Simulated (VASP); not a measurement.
# BN (F-43m) in VASP: single point with LDA

Aim: the single point of BN with LDA.

Program: VASP 6.6.1. These are calculated values, not measurements. Logs are shortened: lines on timing, memory, paths and dates and some standing lists are left out, and cuts for length are marked.

## Step 1: The cell of the first run

Symmetry: F-43m, No. 216, cubic system. The conventional cell has a = 3.580 Å, b = 3.580 Å, c = 3.580 Å, α = 90.00°, β = 90.00°, γ = 90.00°. B (site symmetry -43m) has 4 N at 1.55 Å within 2.1 Å. Within 2.1 Å of N (site symmetry -43m) lie 4 B at 1.55 Å.

## Step 2: Single point, LDA

INCAR reads:

```
  ALGO = Normal
  EDIFF = 1E-6
  ENCUT = 1330
  GGA = CA
  GGA_COMPAT = F
  ISIF = 2
  ISMEAR = 0
  LASPH = T
  LCHARG = F
  LREAL = F
  LWAVE = F
  NBANDS = 11
  NELM = 120
  PREC = Accurate
  SIGMA = 0.1
```

KPOINTS reads:

```
k-points
0
Gamma
  10 10 10
```

POSCAR reads:

```
BN
1.0
    0.0000000000      1.7900533661      1.7900533661
    1.7900533661      0.0000000000      1.7900533661
    1.7900533661      1.7900533661      0.0000000000
B N
1 1
Direct
    0.0000000000      0.0000000000      0.0000000000
    0.2500000000      0.2500000000      0.2500000000
```

Potentials or basis: VASP PAW LDA potentials, release 64 (B_h, N_h).

On the command line:

```sh
cat potpaw_LDA.64/B_h/POTCAR potpaw_LDA.64/N_h/POTCAR > POTCAR
mpirun -np 1 vasp_std > vasp.out
```

OUTCAR:

```text
EDIFF = 1E-6
   ENCUT = 1330
   GGA = CA
   ISIF = 2
   ISMEAR = 0
   LASPH = T
   LREAL = F
   NELM = 120
   PREC = Accurate

 ion  position               nearest neighbor table
   1  0.000  0.000  0.000-
   2  0.250  0.250  0.250-

  LATTYP: Found a face centered cubic cell.
 ALAT       =     3.5801067322

  Lattice vectors:

 A1 = (   0.0000000000,   1.7900533661,   1.7900533661)
 A2 = (   1.7900533661,   0.0000000000,   1.7900533661)
 A3 = (   1.7900533661,   1.7900533661,   0.0000000000)

Analysis of symmetry for initial positions (statically):
=====================================================================
 Subroutine PRICEL returns:
 Original cell was already a primitive cell.

 Routine SETGRP: Setting up the symmetry group for a
 face centered cubic supercell.

 Subroutine GETGRP returns: Found 24 space group operations
 (whereof 24 operations were pure point group operations)
 out of a pool of 48 trial point group operations.

The static configuration has the point symmetry T_d .

Analysis of symmetry for dynamics (positions and initial velocities):
=====================================================================
 Subroutine PRICEL returns:
 Original cell was already a primitive cell.

 Routine SETGRP: Setting up the symmetry group for a
 face centered cubic supercell.

 Subroutine GETGRP returns: Found 24 space group operations
 (whereof 24 operations were pure point group operations)
 out of a pool of 48 trial point group operations.

The dynamic configuration has the point symmetry T_d .

 Subroutine INISYM returns: Found 24 space group operations
 (whereof 24 operations are pure point group operations),
 and found     1 'primitive' translations

----------------------------------------------------------------------------------------

                                     Primitive cell

  volume of cell :      11.4717

  direct lattice vectors                    reciprocal lattice vectors
     0.000000000  1.790053366  1.790053366    -0.279321281  0.279321281  0.279321281
     1.790053366  0.000000000  1.790053366     0.279321281 -0.279321281  0.279321281
     1.790053366  1.790053366  0.000000000     0.279321281  0.279321281 -0.279321281

  length of vectors
     2.531517748  2.531517748  2.531517748     0.483798651  0.483798651  0.483798651

  position of ions in fractional coordinates (direct lattice)
     0.000000000  0.000000000  0.000000000
     0.250000000  0.250000000  0.250000000

  ion indices of the primitive-cell ions
   primitive index   ion index
                 1           1
                 2           2

----------------------------------------------------------------------------------------

 KPOINTS: k-points

Automatic generation of k-mesh.
 Grid dimensions read from file:
 generate k-points for:   10   10   10

 Generating k-lattice:

  Cartesian coordinates                     Fractional coordinates (reciprocal lattice)
    -0.027932128  0.027932128  0.027932128     0.100000000  0.000000000  0.000000000
     0.027932128 -0.027932128  0.027932128     0.000000000  0.100000000  0.000000000
     0.027932128  0.027932128 -0.027932128     0.000000000  0.000000000  0.100000000

  Length of vectors
     0.048379865  0.048379865  0.048379865

  Shift w.r.t. Gamma in fractional coordinates (k-lattice)
     0.000000000  0.000000000  0.000000000

 Subroutine IBZKPT returns following result:
 ===========================================

 Found     47 irreducible k-points:

 Following reciprocal coordinates:
            Coordinates               Weight
  0.000000  0.000000  0.000000      1.000000
  0.100000  0.000000  0.000000      8.000000
  0.200000  0.000000  0.000000      8.000000
  0.300000  0.000000  0.000000      8.000000
  0.400000  0.000000  0.000000      8.000000
  0.500000  0.000000  0.000000      4.000000
[... 16 lines left out ...]
  0.300000  0.300000  0.000000      6.000000
  0.400000  0.300000  0.000000     24.000000
 [... further k-points ...]
   k-points           NKPTS =     47   k-points in BZ     NKDIM =     47   number of bands    NBANDS=     11
   number of dos      NEDOS =    301   number of ions     NIONS =      2
   total plane-waves  NPLWV =  27000
   dimension x,y,z NGX =    30 NGY =   30 NGZ =   30
   dimension x,y,z NGXF=    60 NGYF=   60 NGZF=   60
   ions per type =               1   1
   NGX,Y,Z   is equivalent  to a cutoff of  19.70, 19.70, 19.70 a.u.
   NGXF,Y,Z  is equivalent  to a cutoff of  39.40, 39.40, 39.40 a.u.
 SYSTEM =  unknown system
   PREC   = accura    normal or accurate (medium, high low for compatibility)
   ISTART =      0    job   : 0-new  1-cont  2-samecut
   ICHARG =      2    charge: 1-file 2-atom 10-const
   ISPIN  =      1    spin polarized calculation?
   LNONCOLLINEAR =      F non collinear calculations
   LSORBIT =      F    spin-orbit coupling
   LASPH  =      T    aspherical Exc in radial PAW
   ENCUT  = 1330.0 eV  97.75 Ry    9.89 a.u.   7.53  7.53  7.53*2*pi/ulx,y,z
   NELM   =    120;   NELMIN=  2; NELMDL= -5     # of ELM steps
   EDIFF  = 0.1E-05   stopping-criterion for ELM
   LREAL  =      F    real-space projection
   EDIFFG = 0.1E-04   stopping-criterion for IOM
   NSW    =      0    number of steps for IOM
   IBRION =     -1    ionic relax: 0-MD 1-quasi-New 2-CG
   NFREE  =      0    steps in history (QN), initial steepest desc. (CG)
   ISIF   =      2    stress and relaxation
   ISYM   =      2    0-nonsym 1-usesym 2-fastsym
   POTIM  = 0.5000    time-step for ionic-motion
   TEBEG  =    0.0;   TEEND  =   0.0 temperature during run
   PSTRESS=    0.0 pullay stress
   NELECT =       8.0000    total number of electrons
   NUPDOWN=      -1.0000    fix difference up-down
   EMIN   =  10.00;   EMAX   =-10.00  energy-range for DOS
   EFERMI =   0.00;   METHOD = LEGACY
   ISMEAR =     0;   SIGMA  =   0.10  broadening in eV -4-tet -1-fermi 0-gaus
   EFERMI_NEDOS =   21; number of points for ismear=-14 and -15
   IALGO  =     38    algorithm
   IMIX   =      4    mixing-type and parameters
     AMIX     =   0.40;   BMIX     =  1.00
     AMIX_MAG =   1.60;   BMIX_MAG =  1.00
  volume/ion in A,a.u.               =       5.74        38.71
  Fermi-wavevector in a.u.,A,eV,Ry     =   1.451762  2.743433 28.675827  2.107614
  Thomas-Fermi vector in A             =   2.569222
   LORBIT       =      0    0 simple, 1 ext, 2 COOP (PROOUT), +10 PAW based schemes
   GGA     = CA    functional components
   LHFCALC =     F    Hartree Fock is set to
   AEXX    =    0.0000 exact exchange contribution
   IVDW    =     0    specifies the selected vdW correction
   LEPSILON=     F    determine dielectric tensor
   LRPA    =     F    only Hartree local field effects (RPA)
 non-spin polarized calculation
 Gauss-broadening in eV      SIGMA  =   0.10
  energy-cutoff  :     1330.00
  volume of cell :       11.47
 maximum number of plane-waves:      1295
   NGX = 15   NGY = 15   NGZ = 15

 number of electron       8.0000000 magnetization

 Free energy of the ion-electron system (eV)
  ---------------------------------------------------
  ext. energy  EPLUGINS =         0.00000000
  ---------------------------------------------------
  free energy    TOTEN  =       -19.42113972 eV

  energy without entropy =      -19.42113972  energy(sigma->0) =      -19.42113972

 E-fermi :   9.6579     XC(G=0): -13.4100

 val. band max:        9.2606645030   @ k =   0.0000   0.0000   0.0000
 cond. band min:      13.6427615777   @ k =   0.5000   0.5000   0.0000
 fundamental gap:      4.3820970747
 Fermi energy:         9.6579404304

 k-point     1 :       0.0000    0.0000    0.0000
  band No.  band energies     occupation
      1     -11.1427      2.00000
      2       9.2607      2.00000
      3       9.2607      2.00000
      4       9.2607      2.00000
      5      18.0853      0.00000
      6      18.0853      0.00000
      7      18.0853      0.00000
      8      20.1756      0.00000
      9      34.3080      0.00000
     10      37.3946      0.00000
     11      37.3946      0.00000

 k-point     2 :       0.1000    0.0000    0.0000
  band No.  band energies     occupation
      1     -10.8932      2.00000
      2       7.9749      2.00000
      3       8.9962      2.00000
      4       8.9962      2.00000
      5      18.4418      0.00000
      6      18.4820      0.00000
      7      18.4820      0.00000
      8      20.8976      0.00000
      9      33.8545      0.00000
     10      34.6130      0.00000
     11      34.6130      0.00000

 k-point     3 :       0.2000    0.0000    0.0000
  band No.  band energies     occupation
      1     -10.1570      2.00000
      2       5.2146      2.00000
      3       8.4046      2.00000
      4       8.4046      2.00000
      5      18.9573      0.00000
      6      19.2974      0.00000
      7      19.2974      0.00000
      8      22.4282      0.00000
      9      33.0188      0.00000
     10      33.1040      0.00000
     11      33.1040      0.00000

 k-point     4 :       0.3000    0.0000    0.0000
  band No.  band energies     occupation
      1      -8.9866      2.00000
      2       2.1915      2.00000
      3       7.8086      2.00000
      4       7.8086      2.00000
      5      19.4168      0.00000
      6      19.8672      0.00000
      7      19.8672      0.00000
      8      23.6803      0.00000
      9      32.5720      0.00000
     10      33.3695      0.00000
     11      33.3695      0.00000

 k-point     5 :       0.4000    0.0000    0.0000
  band No.  band energies     occupation
      1      -7.5709      2.00000
      2      -0.4477      2.00000
      3       7.3997      2.00000
      4       7.3997      2.00000
      5      19.7418      0.00000
      6      20.0018      0.00000
      7      20.0018      0.00000
      8      24.3605      0.00000
      9      32.6264      0.00000
     10      35.0786      0.00000
     11      35.0786      0.00000
[... 211 lines left out ...]
 k-point    21 :      -0.3000    0.2000    0.0000
  band No.  band energies     occupation
      1      -7.2968      2.00000
      2       0.9426      2.00000
      3       4.1680      2.00000
      4       7.1094      2.00000
      5      19.0889      0.00000
      6      21.3440      0.00000
      7      21.9723      0.00000
      8      24.3788      0.00000
      9      30.9031      0.00000
     10      31.8142      0.00000
     11      36.3386      0.00000

 k-point    22 :      -0.2000    0.2000    0.0000
  band No.  band energies     occupation
      1      -8.6000      2.00000
      2       3.0093      2.00000
      3       4.8704      2.00000
      4       7.9201      2.00000
      5      19.9342      0.00000
      6      20.2894      0.00000
      7      20.9095      0.00000
      8      23.3312      0.00000
      9      30.6612      0.00000
     10      31.6156      0.00000
     11      36.4245      0.00000

 k-point    23 :       0.3000    0.3000    0.0000
  band No.  band energies     occupation
      1      -8.2857      2.00000
      2       4.0509      2.00000
      3       5.4653      2.00000
      4       5.4653      2.00000
      5      15.3908      0.00000
      6      20.1645      0.00000
      7      24.1485      0.00000
      8      24.1485      0.00000
      9      28.2478      0.00000
     10      36.9787      0.00000
     11      41.5719      0.00000

 k-point    24 :       0.4000    0.3000    0.0000
  band No.  band energies     occupation
      1      -7.2357      2.00000
      2       2.4319      2.00000
      3       4.6060      2.00000
      4       5.0444      2.00000
      5      15.3381      0.00000
      6      19.9899      0.00000
      7      24.9658      0.00000
      8      25.0085      0.00000
      9      29.1708      0.00000
     10      36.6690      0.00000
     11      41.3954      0.00000

 [... further k-points ...]

------------------------ aborting loop because EDIFF is reached ----------------------------------------

  FORCE on cell =-STRESS in cart. coord.  units (eV):
  Direction    XX          YY          ZZ          XY          YZ          ZX
  --------------------------------------------------------------------------------------
  -------------------------------------------------------------------------------------
  Total        0.0609376      0.0609376      0.0609376     -0.0000000     -0.0000000      0.0000000
  in kB        8.5107561      8.5107561      8.5107561     -0.0000000     -0.0000000      0.0000000
  external PRESSURE =       8.5107561 kB  Pullay stress =       0.0000000 kB

 VOLUME and BASIS-vectors are now :
 -----------------------------------------------------------------------------
  energy-cutoff  :     1330.00
  volume of cell :       11.47
      direct lattice vectors                 reciprocal lattice vectors
     0.000000000  1.790053366  1.790053366    -0.279321281  0.279321281  0.279321281
     1.790053366  0.000000000  1.790053366     0.279321281 -0.279321281  0.279321281
     1.790053366  1.790053366  0.000000000     0.279321281  0.279321281 -0.279321281

 POSITION                                       TOTAL-FORCE (eV/Angst)
 -----------------------------------------------------------------------------------
      0.00000      0.00000      0.00000         0.000000      0.000000      0.000000
      0.89503      0.89503      0.89503        -0.000000     -0.000000     -0.000000
 -----------------------------------------------------------------------------------
    total drift:                                0.000000      0.000000     -0.000000

  FREE ENERGIE OF THE ION-ELECTRON SYSTEM (eV)
  ---------------------------------------------------
  free  energy   TOTEN  =       -19.4211397233 eV

  energy  without entropy=      -19.4211397232  energy(sigma->0) =      -19.42113972
```

It took 14 s on 1 thread of AMD EPYC 7R13 (Zen 3), shared host; peak memory 0.12 GiB.

Results:

```yaml
Free_energy: -19.4211 eV
Pressure: 0.9 GPa
Band_gap_on_the_k_mesh: 4.38 eV (least direct gap 8.82 eV)
```

Levels at points of the mesh, in eV from the valence-band top:
| k point | band 1 | band 2 | band 3 | band 4 | band 5 | band 6 | band 7 | band 8 | band 9 |
| --- | --- | --- | --- | --- | --- | --- | --- | --- | --- |
| (0.00, 0.00, 0.00) | -20.40 | 0.00 | 0.00 | 0.00 | 8.82 | 8.82 | 8.82 | 10.91 | 25.05 |
| (0.50, 0.00, 0.00) | -15.98 | -10.98 | -2.00 | -2.00 | 10.60 | 10.73 | 10.73 | 15.31 | 23.51 |
| (0.50, 0.50, 0.00) | -14.56 | -9.08 | -5.07 | -5.07 | 4.38 | 9.32 | 18.15 | 18.15 | 21.01 |
